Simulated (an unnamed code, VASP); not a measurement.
**InSe2: VASP beside the unnamed code**

Contents of INCAR:

```
SYSTEM = InSe2
ALGO = Fast
EDIFF = 1E-6
ENCUT = 520
GGA = PS
ISIF = 2
ISMEAR = 0
LASPH = .True.
LCHARG = .True.
LELF = .True.
LREAL = .False.
LVHAR = .True.
LWAVE = .False.
NBANDS = 34
NELM = 80
PREC = Accurate
SIGMA = 0.1
```

Contents of KPOINTS:

```
k-points
0
Gamma
  8 8 4
  0 0 0
```

Contents of POSCAR:

```
InSe2
1.0
    3.9270757533     -0.0518420432      0.0414956638
   -0.0518420432      3.8601552368      0.0138576913
    0.1025565645      0.0342492945      9.6935395270
In Se
2 4
Direct
    0.0207369997      0.5039957392      0.7064070105
    0.5041949102      0.0298992359      0.2829245330
   -0.0061395236      0.5209272203      0.3768776956
    0.4822992083      0.0548078754      0.6293459235
   -0.0215138425     -0.0364804405      0.0043115832
    0.4989402611      0.4646776662     -0.0147760375
```

Input for the unnamed code:

```yaml
crystal:
  lattice:
    - [3.9270757533, -0.0518420432, 0.0414956638]
    - [-0.0518420432, 3.8601552368, 0.0138576913]
    - [0.1025565645, 0.0342492945, 9.693539527]
  atoms:
    - { symbol: In, position: [0.0207369997, 0.5039957392, 0.7064070105] }
    - { symbol: In, position: [0.5041949102, 0.0298992359, 0.282924533] }
    - { symbol: Se, position: [-0.0061395236, 0.5209272203, 0.3768776956] }
    - { symbol: Se, position: [0.4822992083, 0.0548078754, 0.6293459235] }
    - { symbol: Se, position: [-0.0215138425, -0.0364804405, 0.0043115832] }
    - { symbol: Se, position: [0.4989402611, 0.4646776662, -0.0147760375] }
basis:
  ecutwfc: 600
kpoints:
  mp_grid: { grid: [8, 8, 4] }
hamiltonian:
  xc: pbesol
scf:
  occupations: { method: gaussian, width: 0.1 }
output:
  forces: true
  stress: true
  eigenvalues: true
```

Change from the starting cell: ecut displaced: 600 eV.

Alike in both runs: task single point; functional PBEsol; k mesh 8 × 8 × 4; occupations gaussian, width 0.1 eV; no spin polarisation.

|  | VASP | unnamed code |
| --- | --- | --- |
| version | VASP 6.6.1 | unnamed code |
| potentials or method | VASP PAW PBE potentials, release 64 (In_d, Se), cutoff 520 eV | scalar-relativistic, plane waves, PAW |
| valence electrons in the cell | 50 | 90 |

|  | VASP | unnamed code | unnamed code less VASP |
| --- | --- | --- | --- |
| gap on the k mesh at the Fermi level (eV) | none | none | - |
| pressure (GPa) | -3.2 | -3.3 | -0.07 |
| traceless stress, the component that is largest in VASP (GPa) | -1.16 | -1.19 | -0.024 |
| rms of the force components (eV/Å) | 0.276 | 0.274 | -0.0018 |

VASP's potentials were made for PBE, not for PBEsol. Atom by atom the forces differ by 0.003 eV/Å (rms over components). A gap of «none» marks a metal or a gap that the smearing closes. With one functional, cell and mesh, what is left measures potentials, basis and numerics. VASP's potentials hold 50 valence electrons a cell and the unnamed code's 90, so a difference there can come from the potentials and not from the codes.

Run times:

- unnamed code: 82 s of wall time on 1 thread of an Intel Xeon 6975P-C (Granite Rapids), started by `dft run input.yaml --threads 1 --pin off --max-ram 2560MiB --backend cpu --events-out ev --progress --plain --runs-dir out`.

Each run was timed once on a shared host, so it is rough. A time includes anything else that the run computed. The unnamed code was a development build. These times show the scale of the cost.
